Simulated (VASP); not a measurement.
# Cd (P6_3/mmc) in VASP: further runs

Cd is run at these levels: PBEsol; tasks: single point, relaxation of cell and atoms.

Program: VASP 6.6.1. These are calculated values, not measurements. Logs are shortened: lines on timing, memory, paths and dates and some standing lists are left out, and cuts for length are marked.

## (1) The cell of the first run

It takes space group P6_3/mmc (No. 194, hexagonal). Conventional cell: a = 3.075 Å, b = 3.075 Å, c = 5.038 Å, α = 90.00°, β = 90.00°, γ = 120.00°. Cd (site symmetry -6m2) has 12 Cd at 3.07 to 3.08 Å within 4.0 Å.

## (2) Single point, PBEsol

File INCAR:

```
SYSTEM = Cd
PREC = Accurate
ENCUT = 500
EDIFF = 1E-6
ISMEAR = -1
SIGMA = 0.05
LREAL = .FALSE.
LASPH = .TRUE.
NELM = 120
ALGO = Normal
ISIF = 2
LWAVE = .FALSE.
LCHARG = .FALSE.
GGA = PS
NBANDS = 19
GGA_COMPAT = .FALSE.
```

File KPOINTS:

```
regular mesh
0
G
  8 8 5
  0 0 0
```

File POSCAR:

```
Cd
1.0
    3.0748466940      0.0000000000      0.0000000000
   -1.5374233470      2.6628953498      0.0000000000
    0.0000000000      0.0000000000      5.0384598937
Cd
2
Direct
    0.3333333333      0.6666666667      0.2500000000
    0.6666666667      0.3333333333      0.7500000000
```

Potentials or basis: VASP PAW PBE potentials, release 64 (Cd).

On the command line:

```bash
> cat potpaw_PBE.64/Cd/POTCAR > POTCAR
> mpirun -np 1 vasp_std > vasp.out
```

OUTCAR:

```text
SYSTEM = Cd
   PREC = Accurate
   ENCUT = 500
   EDIFF = 1E-6
   ISMEAR = -1
   LREAL = .FALSE.
   LASPH = .TRUE.
   NELM = 120
   ISIF = 2
   GGA = PS

 ion  position               nearest neighbor table
   1  0.333  0.667  0.250-   2 3.08   2 3.08   2 3.08   2 3.08   2 3.08   2 3.08
   2  0.667  0.333  0.750-   1 3.08   1 3.08   1 3.08   1 3.08   1 3.08   1 3.08

  LATTYP: Found a hexagonal cell.
 ALAT       =     3.0748466940
 C/A-ratio  =     1.6386052363

  Lattice vectors:

 A1 = (   3.0748466940,   0.0000000000,   0.0000000000)
 A2 = (  -1.5374233470,   2.6628953498,   0.0000000000)
 A3 = (   0.0000000000,   0.0000000000,   5.0384598937)

Analysis of symmetry for initial positions (statically):
=====================================================================
 Subroutine PRICEL returns:
 Original cell was already a primitive cell.

 Routine SETGRP: Setting up the symmetry group for a
 hexagonal supercell.

 Subroutine GETGRP returns: Found 24 space group operations
 (whereof 12 operations were pure point group operations)
 out of a pool of 24 trial point group operations.

The static configuration has the point symmetry D_3d.
 The point group associated with its full space group is D_6h.

Analysis of symmetry for dynamics (positions and initial velocities):
=====================================================================
 Subroutine PRICEL returns:
 Original cell was already a primitive cell.

 Routine SETGRP: Setting up the symmetry group for a
 hexagonal supercell.

 Subroutine GETGRP returns: Found 24 space group operations
 (whereof 12 operations were pure point group operations)
 out of a pool of 24 trial point group operations.

The dynamic configuration has the point symmetry D_3d.
 The point group associated with its full space group is D_6h.

 Subroutine INISYM returns: Found 24 space group operations
 (whereof 12 operations are pure point group operations),
 and found     1 'primitive' translations

----------------------------------------------------------------------------------------

                                     Primitive cell

  volume of cell :      41.2549

  direct lattice vectors                    reciprocal lattice vectors
     3.074846694  0.000000000  0.000000000     0.325219466  0.187765546  0.000000000
    -1.537423347  2.662895350  0.000000000     0.000000000  0.375531093  0.000000000
     0.000000000  0.000000000  5.038459894     0.000000000  0.000000000  0.198473347

[... 81 lines left out ...]
   ENCUT  =  500.0 eV  36.75 Ry    6.06 a.u.   5.61  5.61  9.19*2*pi/ulx,y,z
   NELM   =    120;   NELMIN=  2; NELMDL= -5     # of ELM steps
   EDIFF  = 0.1E-05   stopping-criterion for ELM
   LREAL  =      F    real-space projection
   EDIFFG = 0.1E-04   stopping-criterion for IOM
   NSW    =      0    number of steps for IOM
   IBRION =     -1    ionic relax: 0-MD 1-quasi-New 2-CG
   NFREE  =      0    steps in history (QN), initial steepest desc. (CG)
   ISIF   =      2    stress and relaxation
   ISYM   =      2    0-nonsym 1-usesym 2-fastsym
   POTIM  = 0.5000    time-step for ionic-motion
   TEBEG  =    0.0;   TEEND  =   0.0 temperature during run
   PSTRESS=    0.0 pullay stress
   NELECT =      24.0000    total number of electrons
   NUPDOWN=      -1.0000    fix difference up-down
   EMIN   =  10.00;   EMAX   =-10.00  energy-range for DOS
   EFERMI =   0.00;   METHOD = LEGACY
   ISMEAR =    -1;   SIGMA  =   0.05  broadening in eV -4-tet -1-fermi 0-gaus
   EFERMI_NEDOS =   21; number of points for ismear=-14 and -15
   IALGO  =     38    algorithm
   IMIX   =      4    mixing-type and parameters
     AMIX     =   0.40;   BMIX     =  1.00
     AMIX_MAG =   1.60;   BMIX_MAG =  1.00
  volume/ion in A,a.u.               =      20.63       139.20
  Fermi-wavevector in a.u.,A,eV,Ry     =   1.366638  2.582571 25.411589  1.867699
  Thomas-Fermi vector in A             =   2.492761
   LORBIT       =      0    0 simple, 1 ext, 2 COOP (PROOUT), +10 PAW based schemes
   GGA     = PS    functional components
   LHFCALC =     F    Hartree Fock is set to
   AEXX    =    0.0000 exact exchange contribution
   IVDW    =     0    specifies the selected vdW correction
   LEPSILON=     F    determine dielectric tensor
   LRPA    =     F    only Hartree local field effects (RPA)
 non-spin polarized calculation
  energy-cutoff  :      500.00
  volume of cell :       41.25
 maximum number of plane-waves:      1087
 NGX is ok and might be reduce to    24

 number of electron      24.0000006 magnetization

 Free energy of the ion-electron system (eV)
  ---------------------------------------------------
  ext. energy  EPLUGINS =         0.00000000
  ---------------------------------------------------
  free energy    TOTEN  =        -2.41411994 eV

  energy without entropy =       -2.41109696  energy(sigma->0) =       -2.41260845

 E-fermi :   3.2290     XC(G=0): -11.4713

 val. band max:        3.1487412756   @ k =   0.2500   0.2500   0.2000
 cond. band min:       3.2974282198   @ k =   0.5000   0.0000   0.4000
 fundamental gap:      0.1486869442
 Fermi energy:         3.2290098935

 k-point     1 :       0.0000    0.0000    0.0000
  band No.  band energies     occupation
      1      -6.7702      2.00000
      2      -6.1865      2.00000
      3      -6.1818      2.00000
      4      -6.1120      2.00000
      5      -6.1120      2.00000
      6      -6.0053      2.00000
[... 505 lines left out ...]
      6      -5.6008      2.00000
[... 11 lines left out ...]
     18      13.5828      0.00000
     19      15.1112      0.00000

 [... further k-points ...]

------------------------ aborting loop because EDIFF is reached ----------------------------------------

  FORCE on cell =-STRESS in cart. coord.  units (eV):
  Direction    XX          YY          ZZ          XY          YZ          ZX
  --------------------------------------------------------------------------------------
  -------------------------------------------------------------------------------------
  Total        0.0946095      0.0946095      0.0916785     -0.0000000      0.0000000      0.0000000
  in kB        3.6742607      3.6742607      3.5604336     -0.0000000      0.0000000      0.0000000
  external PRESSURE =       3.6363183 kB  Pullay stress =       0.0000000 kB

 VOLUME and BASIS-vectors are now :
 -----------------------------------------------------------------------------
  energy-cutoff  :      500.00
  volume of cell :       41.25
      direct lattice vectors                 reciprocal lattice vectors
     3.074846694  0.000000000  0.000000000     0.325219466  0.187765546  0.000000000
    -1.537423347  2.662895350  0.000000000     0.000000000  0.375531093  0.000000000
     0.000000000  0.000000000  5.038459894     0.000000000  0.000000000  0.198473347

 POSITION                                       TOTAL-FORCE (eV/Angst)
 -----------------------------------------------------------------------------------
     -0.00000      1.77526      1.25961        -0.000000      0.000000      0.000000
      1.53742      0.88763      3.77884         0.000000     -0.000000      0.000000
 -----------------------------------------------------------------------------------
    total drift:                               -0.000000      0.000000      0.000000

  FREE ENERGIE OF THE ION-ELECTRON SYSTEM (eV)
  ---------------------------------------------------
  free  energy   TOTEN  =        -2.4141199430 eV

  energy  without entropy=       -2.4110969555  energy(sigma->0) =       -2.41260845
```

OSZICAR:

```text
N       E                     dE             d eps       ncg     rms          rms(c)
DAV:   1     0.174745324409E+03    0.17475E+03   -0.13094E+04  1140   0.126E+03
DAV:   2     0.128586665684E+01   -0.17346E+03   -0.16727E+03  1179   0.331E+02
DAV:   3    -0.259302785415E+01   -0.38789E+01   -0.38711E+01  1303   0.570E+01
DAV:   4    -0.260007971661E+01   -0.70519E-02   -0.70505E-02  1290   0.225E+00
DAV:   5    -0.260009773201E+01   -0.18015E-04   -0.18015E-04  1287   0.115E-01    0.489E+00
DAV:   6    -0.242839766029E+01    0.17170E+00   -0.39540E-01  1260   0.780E+00    0.390E+00
DAV:   7    -0.241590813508E+01    0.12490E-01   -0.32811E-02  1256   0.170E+00    0.203E+00
DAV:   8    -0.241408794963E+01    0.18202E-02   -0.33708E-03  1208   0.735E-01    0.101E-01
DAV:   9    -0.241410010307E+01   -0.12153E-04   -0.12528E-05  1341   0.383E-02    0.454E-02
DAV:  10    -0.241412000516E+01   -0.19902E-04   -0.13299E-05  1242   0.388E-02    0.300E-03
DAV:  11    -0.241411994302E+01    0.62138E-07   -0.18527E-07   659   0.476E-03
   1 F= -.24141199E+01 E0= -.24126084E+01  d E =-.302299E-02
```

stdout:

```text
POSCAR found type information on POSCAR Cd
 POSCAR found :  1 types and       2 ions
 scaLAPACK will be used
 -----------------------------------------------------------------------------
|                                                                             |
|                                                                             |
|     You enforced a specific xc type in the INCAR file but a different       |
|     I HOPE YOU KNOW WHAT YOU ARE DOING!                                     |
|                                                                             |
 -----------------------------------------------------------------------------

 LDA part: xc-table for (Slater+PW92), standard interpolation
 POSCAR, INCAR and KPOINTS ok, starting setup
 FFT: planning ... GRIDC
 FFT: planning ... GRID_SOFT
 FFT: planning ... GRID
 WAVECAR not read
 entering main loop
```

Wall time 25 s (1 thread of Intel Xeon 8259CL, shared host); peak memory 0.16 GiB.

What came out:

- Free energy: -2.4141 eV
- Pressure: 0.4 GPa
- Band gap on the k mesh: zero (bands 12 and 13 overlap by 2.79 eV)

Caveat: the PAW data sets were made with another functional, which shifts forces and pressure a little.

## (3) Relaxation of cell and atoms, PBEsol

This run uses another cell than the first one, of 21.68 Å³/atom.

File INCAR:

```
SYSTEM = Cd
ALGO = Normal
EDIFF = 1E-7
EDIFFG = -0.02
ENCUT = 500
GGA = PS
GGA_COMPAT = .FALSE.
IBRION = 2
ISIF = 3
ISMEAR = -1
LASPH = .TRUE.
LCHARG = .FALSE.
LREAL = .FALSE.
LWAVE = .FALSE.
NELM = 120
NELMIN = 4
NSW = 50
PREC = Accurate
SIGMA = 0.05
```

File KPOINTS:

```
k-points
0
G
  8 8 5
  0 0 0
```

File POSCAR:

```
Cd
1.0
    3.1300000000      0.0000000000      0.0000000000
   -1.5650000000      2.7106595138      0.0000000000
    0.0000000000      0.0000000000      5.1112900000
Cd
2
Direct
    0.3333333333      0.6666666667      0.2500000000
    0.6666666667      0.3333333333      0.7500000000
```

Potentials or basis: VASP PAW PBE potentials, release 64 (Cd).

On the command line:

```bash
> cat potpaw_PBE.64/Cd/POTCAR > POTCAR
> mpirun -np 1 vasp_std > vasp.out
```

Run time: 83 s. Hardware: 1 thread of Intel Xeon 8259CL, shared host; peak memory 0.17 GiB.

The run converged. Its results:

| Quantity | Value |
| --- | --- |
| Free energy | -2.4144 eV |
| Relaxed volume | 20.76 Å³/atom |
| Relaxed cell | a = 3.083 Å, b = 3.083 Å, c = 5.045 Å, α = 90.00°, β = 90.00°, γ = 120.00° |
| Space group after relaxing (to 0.1 Å) | P6_3/mmc (No. 194) |
| Energy gained by relaxing | 7.3 meV/atom |
| Ionic steps | 5 |
| Pressure after relaxing | 0.0 GPa |
| Band gap on the k mesh | zero (bands 12 and 13 overlap by 2.76 eV) |

Stress tensor (GPa, compression positive):
```
-0.07  0.00  0.00
 0.00 -0.07  0.00
 0.00  0.00  0.04
```

Step by step:
```csv
step,energy change (eV),largest force (eV/Å),pressure (GPa),volume (Å³)
1,0.0000,0.0000,-2.40,43.37
2,-0.0145,0.0000,0.20,41.36
3,-0.0146,0.0000,0.01,41.50
4,-0.0146,0.0000,-0.03,41.54
5,-0.0147,0.0000,-0.03,41.53
```

Final structure:
```xyz
2
Lattice="3.0831 0.0000 0.0000 -1.5415 2.6700 0.0000 0.0000 0.0000 5.0448" Properties=species:S:1:pos:R:3 pbc="T T T"
Cd    0.0000    1.7800    1.2612
Cd    1.5415    0.8900    3.7836
```

Levels at points of the mesh, in eV from the Fermi level:
```csv
k point,band 8,band 9,band 10,band 11,band 12,band 13,band 14,band 15,band 16
"(0.00, 0.00, 0.00)",-9.04,-9.04,-8.52,-8.52,-2.72,-1.44,12.80,12.80,13.23
"(0.50, 0.00, 0.00)",-8.45,-8.44,-8.38,-3.02,-2.66,2.81,3.10,4.01,5.63
```

Caveat: the PAW data sets were made with another functional, which shifts forces and pressure a little.

The gap in the log of VASP goes by the Fermi energy; the results here count the filled bands.